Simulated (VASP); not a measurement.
# HfH3 (P6/mmm) in VASP: further runs, part 2 of 2

VASP 6.6.1. The steps go on from the part before.

## (3) Relaxation of cell and atoms, PBE

Contents of INCAR:

```
SYSTEM = HfH3
PREC = Accurate ; ENCUT = 600
EDIFF = 1E-6 ; ISMEAR = 0
SIGMA = 0.1 ; LREAL = .False.
LASPH = .True. ; NELM = 100
ALGO = Normal ; ISIF = 3
LWAVE = .False. ; LCHARG = .False.
GGA = PE ; IBRION = 2
NSW = 100 ; EDIFFG = -0.01
```

Contents of KPOINTS:

```
Automatic mesh
0
Gamma
  15 15 12
  0 0 0
```

Contents of POSCAR:

```
HfH3
1.0
    3.4445421133      0.0000000000      0.0000000000
   -1.7222710567      2.9830609745      0.0000000000
    0.0000000000      0.0000000000      3.8300112068
Hf H
1 3
Direct
    0.0000000000      0.0000000000      0.0000000000
    0.3333333333      0.6666666667      0.0000000000
    0.6666666667      0.3333333333      0.0000000000
    0.0000000000      0.0000000000      0.5000000000
```

Potentials or basis: VASP PAW PBE potentials, release 64 (Hf_pv, H).

Run with:

```
$ cat potpaw_PBE.64/Hf_pv/POTCAR potpaw_PBE.64/H/POTCAR > POTCAR
$ mpirun -np 1 vasp_std > vasp.out
```

OUTCAR:

```text
SYSTEM = HfH3
   PREC = Accurate
   ENCUT = 600
   EDIFF = 1E-6
   ISMEAR = 0
   LREAL = .False.
   LASPH = .True.
   NELM = 100
   ISIF = 3
   GGA = PE
   IBRION = 2
   NSW = 100
   EDIFFG = -0.01

 ion  position               nearest neighbor table
   1  0.000  0.000  0.000-   4 1.92   4 1.92   2 1.99   3 1.99   3 1.99   2 1.99   3 1.99   2 1.99

   2  0.333  0.667  0.000-   1 1.99   1 1.99   1 1.99
   3  0.667  0.333  0.000-   1 1.99   1 1.99   1 1.99
   4  0.000  0.000  0.500-   1 1.92   1 1.92

  LATTYP: Found a hexagonal cell.
 ALAT       =     3.4445421133
 C/A-ratio  =     1.1119072088

  Lattice vectors:

 A1 = (   3.4445421133,   0.0000000000,   0.0000000000)
 A2 = (  -1.7222710567,   2.9830609745,   0.0000000000)
 A3 = (   0.0000000000,   0.0000000000,   3.8300112068)

Analysis of symmetry for initial positions (statically):
=====================================================================
 Subroutine PRICEL returns:
 Original cell was already a primitive cell.

 Routine SETGRP: Setting up the symmetry group for a
 hexagonal supercell.

 Subroutine GETGRP returns: Found 24 space group operations
 (whereof 24 operations were pure point group operations)
 out of a pool of 24 trial point group operations.

The static configuration has the point symmetry D_6h.

Analysis of symmetry for dynamics (positions and initial velocities):
=====================================================================
 Subroutine PRICEL returns:
 Original cell was already a primitive cell.

 Routine SETGRP: Setting up the symmetry group for a
 hexagonal supercell.

 Subroutine GETGRP returns: Found 24 space group operations
 (whereof 24 operations were pure point group operations)
 out of a pool of 24 trial point group operations.

The dynamic configuration has the point symmetry D_6h.

 Subroutine INISYM returns: Found 24 space group operations
 (whereof 24 operations are pure point group operations),
 and found     1 'primitive' translations

----------------------------------------------------------------------------------------

                                     Primitive cell

  volume of cell :      39.3544

  direct lattice vectors                    reciprocal lattice vectors
     3.444542113  0.000000000  0.000000000     0.290314349  0.167613067  0.000000000
    -1.722271057  2.983060974  0.000000000     0.000000000  0.335226135  0.000000000
     0.000000000  0.000000000  3.830011207     0.000000000  0.000000000  0.261095842

  length of vectors
     3.444542113  3.444542113  3.830011207     0.335226135  0.335226135  0.261095842

  position of ions in fractional coordinates (direct lattice)
     0.000000000  0.000000000  0.000000000
     0.333333333  0.666666667  0.000000000
     0.666666667  0.333333333  0.000000000
     0.000000000  0.000000000  0.500000000

  ion indices of the primitive-cell ions
   primitive index   ion index
                 1           1
                 2           2
                 3           3
                 4           4

[... 53 lines left out ...]
   k-points           NKPTS =    189   k-points in BZ     NKDIM =    189   number of bands    NBANDS=     10
   number of dos      NEDOS =    301   number of ions     NIONS =      4
   total plane-waves  NPLWV =  25088
   dimension x,y,z NGX =    28 NGY =   28 NGZ =   32
   dimension x,y,z NGXF=    56 NGYF=   56 NGZF=   64
   ions per type =               1   3
   NGX,Y,Z   is equivalent  to a cutoff of  13.51, 13.51, 13.89 a.u.
   NGXF,Y,Z  is equivalent  to a cutoff of  27.03, 27.03, 27.78 a.u.
 SYSTEM =  HfH3
   PREC   = accura    normal or accurate (medium, high low for compatibility)
   ISTART =      0    job   : 0-new  1-cont  2-samecut
   ICHARG =      2    charge: 1-file 2-atom 10-const
   ISPIN  =      1    spin polarized calculation?
   LNONCOLLINEAR =      F non collinear calculations
   LSORBIT =      F    spin-orbit coupling
   LASPH  =      T    aspherical Exc in radial PAW
   ENCUT  =  600.0 eV  44.10 Ry    6.64 a.u.   6.88  6.88  7.65*2*pi/ulx,y,z
   NELM   =    100;   NELMIN=  2; NELMDL= -5     # of ELM steps
   EDIFF  = 0.1E-05   stopping-criterion for ELM
   LREAL  =      F    real-space projection
   EDIFFG = -.1E-01   stopping-criterion for IOM
   NSW    =    100    number of steps for IOM
   IBRION =      2    ionic relax: 0-MD 1-quasi-New 2-CG
   NFREE  =      1    steps in history (QN), initial steepest desc. (CG)
   ISIF   =      3    stress and relaxation
   ISYM   =      2    0-nonsym 1-usesym 2-fastsym
   POTIM  = 0.5000    time-step for ionic-motion
   TEBEG  =    0.0;   TEEND  =   0.0 temperature during run
   PSTRESS=    0.0 pullay stress
   NELECT =      13.0000    total number of electrons
   NUPDOWN=      -1.0000    fix difference up-down
   EMIN   =  10.00;   EMAX   =-10.00  energy-range for DOS
   EFERMI =   0.00;   METHOD = LEGACY
   ISMEAR =     0;   SIGMA  =   0.10  broadening in eV -4-tet -1-fermi 0-gaus
   EFERMI_NEDOS =   21; number of points for ismear=-14 and -15
   IALGO  =     38    algorithm
   IMIX   =      4    mixing-type and parameters
     AMIX     =   0.40;   BMIX     =  1.00
     AMIX_MAG =   1.60;   BMIX_MAG =  1.00
  volume/ion in A,a.u.               =       9.84        66.39
  Fermi-wavevector in a.u.,A,eV,Ry     =   1.131683  2.138570 17.425063  1.280706
  Thomas-Fermi vector in A             =   2.268382
   LORBIT       =      0    0 simple, 1 ext, 2 COOP (PROOUT), +10 PAW based schemes
   GGA     = PE    functional components
   LHFCALC =     F    Hartree Fock is set to
   AEXX    =    0.0000 exact exchange contribution
   IVDW    =     0    specifies the selected vdW correction
   LEPSILON=     F    determine dielectric tensor
   LRPA    =     F    only Hartree local field effects (RPA)
 conjugate gradient relaxation of ions
 non-spin polarized calculation
 Gauss-broadening in eV      SIGMA  =   0.10
  energy-cutoff  :      600.00
  volume of cell :       39.35
 maximum number of plane-waves:      1329
 NGX is ok and might be reduce to    28
   NGX = 13   NGY = 13   NGZ = 15

--------------------------------------- Ionic step        1  -------------------------------------------

 number of electron      12.9999999 magnetization

 Free energy of the ion-electron system (eV)
  ---------------------------------------------------
  ext. energy  EPLUGINS =         0.00000000
  ---------------------------------------------------
  free energy    TOTEN  =       -20.80052953 eV

  energy without entropy =      -20.79498452  energy(sigma->0) =      -20.79775702

------------------------ aborting loop because EDIFF is reached ----------------------------------------

  FORCE on cell =-STRESS in cart. coord.  units (eV):
  Direction    XX          YY          ZZ          XY          YZ          ZX
  --------------------------------------------------------------------------------------
  -------------------------------------------------------------------------------------
  Total        0.1081583      0.1081583     -0.4313545     -0.0000000     -0.0000000     -0.0000000
  in kB        4.4032849      4.4032849    -17.5610819     -0.0000000     -0.0000000     -0.0000000
  external PRESSURE =      -2.9181707 kB  Pullay stress =       0.0000000 kB
[... 63 lines left out ...]
--------------------------------------- Ionic step        3  -------------------------------------------

 number of electron      12.9999998 magnetization

 Free energy of the ion-electron system (eV)
  ---------------------------------------------------
  ext. energy  EPLUGINS =         0.00000000
  ---------------------------------------------------
  free energy    TOTEN  =       -20.80231723 eV

  energy without entropy =      -20.79695790  energy(sigma->0) =      -20.79963757

 E-fermi :   2.7195     XC(G=0):  -9.7254

 val. band max:        2.7187206316   @ k =   0.0000   0.0000   0.4167
 cond. band min:       2.7290227951   @ k =   0.0000   0.0000   0.5000
 fundamental gap:      0.0103021635
 Fermi energy:         2.7194609535

 k-point     1 :       0.0000    0.0000    0.0000
  band No.  band energies     occupation
      1     -28.7498      2.00000
      2     -28.7498      2.00000
      3     -28.7453      2.00000
      4      -7.4265      2.00000
      5      -3.2652      2.00000
      6       2.4802      1.99928
      7       2.5798      1.95172
      8       2.5798      1.95172
      9       5.9870      0.00000
     10       5.9870      0.00000
[... 287 lines left out ...]
 k-point    24 :       0.4000    0.2000    0.0000
  band No.  band energies     occupation
      1     -29.0460      2.00000
      2     -28.8962      2.00000
      3     -28.7109      2.00000
      4      -3.6550      2.00000
      5      -2.8599      2.00000
      6      -2.6872      2.00000
      7       3.4280      0.00000
      8       4.6266      0.00000
      9       5.8065      0.00000
     10       6.9014      0.00000

 [... further k-points ...]
[... 5 lines left out ...]
  --------------------------------------------------------------------------------------
  -------------------------------------------------------------------------------------
  Total       -0.0205940     -0.0205940     -0.0077582      0.0000000     -0.0000000     -0.0000000
  in kB       -0.8414840     -0.8414840     -0.3170038      0.0000000     -0.0000000     -0.0000000
  external PRESSURE =      -0.6666573 kB  Pullay stress =       0.0000000 kB
[... 19 lines left out ...]
  FREE ENERGIE OF THE ION-ELECTRON SYSTEM (eV)
  ---------------------------------------------------
  free  energy   TOTEN  =       -20.8023172314 eV

  energy  without entropy=      -20.7969579021  energy(sigma->0) =      -20.79963757

 reached required accuracy - stopping structural energy minimisation
```

CONTCAR:

```text
HfH3
   1.00000000000000
     3.4508241707168295   -0.0000000000001053   -0.0000000000000000
    -1.7254120854085973    2.9885013958109332    0.0000000000000000
    -0.0000000000000000   -0.0000000000000000    3.8021535278637368
  Hf              H
     1     3
Direct
     0.0000000000000000    0.0000000000000000    1.0000000000000000
     0.3333333332999970    0.6666666667000030    0.0000000000000000
     0.6666666667000030    0.3333333332999970    0.0000000000000000
     0.0000000000000000    0.0000000000000000    0.5000000000000000

  0.00000000E+00  0.00000000E+00  0.00000000E+00
  0.00000000E+00  0.00000000E+00  0.00000000E+00
  0.00000000E+00  0.00000000E+00  0.00000000E+00
  0.00000000E+00  0.00000000E+00  0.00000000E+00
```

Wall time 62 s (1 thread of Intel Xeon 6975P-C (Granite Rapids), shared host); peak memory 0.25 GiB.

What came out:

```
Free energy                            : -20.8023 eV
Relaxed volume                         : 9.80 Å³/atom
Relaxed cell                           : a = 3.451 Å, b = 3.451 Å, c = 3.802 Å, α = 90.00°, β = 90.00°, γ = 120.00°
Space group after relaxing (to 0.05 Å) : P6/mmm (No. 191)
Energy gained by relaxing              : 0.4 meV/atom
Ionic steps                            : 3
Pressure after relaxing                : -0.1 GPa
```

Step by step:
```
step  energy change (eV)  largest force (eV/Å)  pressure (GPa)  volume (Å³)
   1              0.0000                0.0000           -0.29        39.35
   2             -0.0016                0.0000           -0.16        39.25
   3             -0.0018                0.0000           -0.07        39.21
```

Final structure:
```
Hf H
1.0
     3.45082    0.00000    0.00000
    -1.72541    2.98850    0.00000
     0.00000    0.00000    3.80215
Hf H
1 3
Cartesian
  0.0000 0.0000 3.8022
  0.0000 1.9923 0.0000
  1.7254 0.9962 0.0000
  0.0000 0.0000 1.9011
```

Levels at points of the mesh, in eV from the Fermi level:
| k point | band 2 | band 3 | band 4 | band 5 | band 6 | band 7 | band 8 | band 9 | band 10 |
| --- | --- | --- | --- | --- | --- | --- | --- | --- | --- |
| (0.00, 0.00, 0.00) | -31.47 | -31.46 | -10.15 | -5.98 | -0.24 | -0.14 | -0.14 | 3.27 | 3.27 |
| (0.00, 0.00, 0.50) | -31.46 | -31.46 | -9.58 | -4.39 | -0.11 | 0.01 | 0.01 | 2.37 | 2.43 |

Caveat: spin-orbit coupling is left out, which moves the levels of the heavy elements.

## (4) Single point, PBE

This run uses another cell than the first one, of 10.99 Å³/atom, 1.117 times its volume.

Contents of INCAR:

```
PREC = Accurate
ENCUT = 520
EDIFF = 1E-6
ISMEAR = 0
SIGMA = 0.1
LREAL = F
LASPH = T
NELM = 100
ALGO = Normal
ISIF = 2
LWAVE = F
LCHARG = T
GGA = PE
LELF = T
LVHAR = T
NBANDS = 14
```

Contents of KPOINTS:

```
Automatic mesh
0
Gamma
  6 6 4
```

Contents of POSCAR:

```
HfH3
1.0
    3.0555367600      0.0000000000      0.0000000000
   -1.5277683800      2.6461724600      0.0000000000
    0.0000000000      0.0000000000      5.4354383700
Hf H
1 3
Direct
    0.0000000000      0.0000000000      0.0000000000
    0.3333333300      0.6666666700      0.0000000000
    0.6666666700      0.3333333300      0.0000000000
    0.0000000000      0.0000000000      0.5000000000
```

Run with:

```
$ cat potpaw_PBE.64/Hf_pv/POTCAR potpaw_PBE.64/H/POTCAR > POTCAR
$ mpirun -np 1 vasp_std > vasp.out
```

It took 6.2 s on 1 thread of Intel Xeon 6975P-C (Granite Rapids), shared host; peak memory 0.16 GiB.

The run converged. Its results:

```
Free energy : -17.5587 eV
Pressure    : 20.5 GPa
```

Stress tensor (GPa, compression positive):
```
 43.97   0.00   0.00
  0.00  43.97   0.00
  0.00   0.00 -26.37
```

Levels at points of the mesh, in eV from the Fermi level:
| k point | band 2 | band 3 | band 4 | band 5 | band 6 | band 7 | band 8 | band 9 | band 10 | band 11 |
| --- | --- | --- | --- | --- | --- | --- | --- | --- | --- | --- |
| (0.00, 0.00, 0.00) | -30.40 | -30.40 | -11.41 | -3.51 | 0.03 | 0.03 | 0.41 | 1.38 | 4.02 | 4.68 |
| (0.50, 0.00, 0.00) | -30.64 | -30.59 | -8.23 | -4.22 | -1.13 | -1.05 | 3.51 | 5.10 | 5.91 | 6.00 |
| (0.00, 0.00, 0.50) | -30.40 | -30.40 | -11.39 | -3.12 | 0.03 | 0.03 | 0.07 | 0.41 | 4.65 | 4.65 |
| (0.50, 0.00, 0.50) | -30.64 | -30.59 | -8.22 | -4.19 | -1.26 | -0.31 | 2.33 | 3.47 | 6.00 | 7.99 |

Caveat: the k points lie up to 0.40 Å⁻¹ apart; spin-orbit coupling is left out, which moves the levels of the heavy elements.

## (5) The runs side by side

```csv
task,cell,k mesh,cutoff (eV),gap on the mesh (eV),pressure (GPa)
single point,"a = 3.455, b = 3.455, c = 3.807 Å, angles 90.0, 90.0, 120.0°, 4 atoms",15 × 15 × 12,520,none,-0.5
relaxation of cell and atoms,"relaxed from a = 3.445, b = 3.445, c = 3.830 Å, angles 90.0, 90.0, 120.0°, 4 atoms",15 × 15 × 12,600,none,-0.1
single point,"a = 3.056, b = 3.056, c = 5.435 Å, angles 90.0, 90.0, 120.0°, 4 atoms",6 × 6 × 4,520,none,20.5
```

Alike in all rows: level PBE; potentials or basis VASP PAW PBE potentials, release 64 (Hf_pv, H); no spin polarisation; smearing gaussian 0.1 eV.

Caveats: some runs use coarse meshes; spin-orbit coupling is left out, which moves the levels of the heavy elements.

Total energies depend on the potentials used, so only differences within one code and one set of settings carry meaning.
